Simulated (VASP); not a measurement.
Runs of VASP 6.6.1 on Ti. The structure is that of space group I4/mmm (No. 139), or close to it. The cells are those of the table. 

```tsv
cell	gap on the mesh (eV)	pressure (GPa)
a = 2.844 Å, angles 111.5, 111.5, 105.4°, 1 atom	none	-2.1
a = 2.844 Å, angles 107.5, 107.5, 113.5°, 1 atom	none	-2.1
a = 2.893 Å, angles 106.9, 106.9, 114.8°, 1 atom	none	(a)
a = 2.798 Å, angles 112.3, 112.3, 104.0°, 1 atom	none	3.9
```

Alike in all rows: task single point; level r2SCAN; potentials or basis VASP PAW PBE potentials, release 64 (Ti_sv); no spin polarisation; k mesh 20 × 20 × 20; cutoff (eV) 520; smearing gaussian 0.15 eV.

**Question.** Fill in the values left out.

**Answer.** (a) -6.8.

Caveats: the PAW data sets were made with another functional, which shifts forces and pressure a little; the cell stands under tension (at least some runs); the cell stands under pressure (at least some runs).

A gap of «none» marks levels without a gap at the run's occupations.

Run times: 4 timed runs behind this (r2SCAN single point) needed 4.9 to 20 min of wall time each, on one MPI rank of AMD EPYC 7R43 (Zen 3) or AMD EPYC 9R45 (Zen 5). Launch command: `mpirun -np 1 vasp_std > vasp.out`. The hosts were shared with other jobs, which can slow a run.
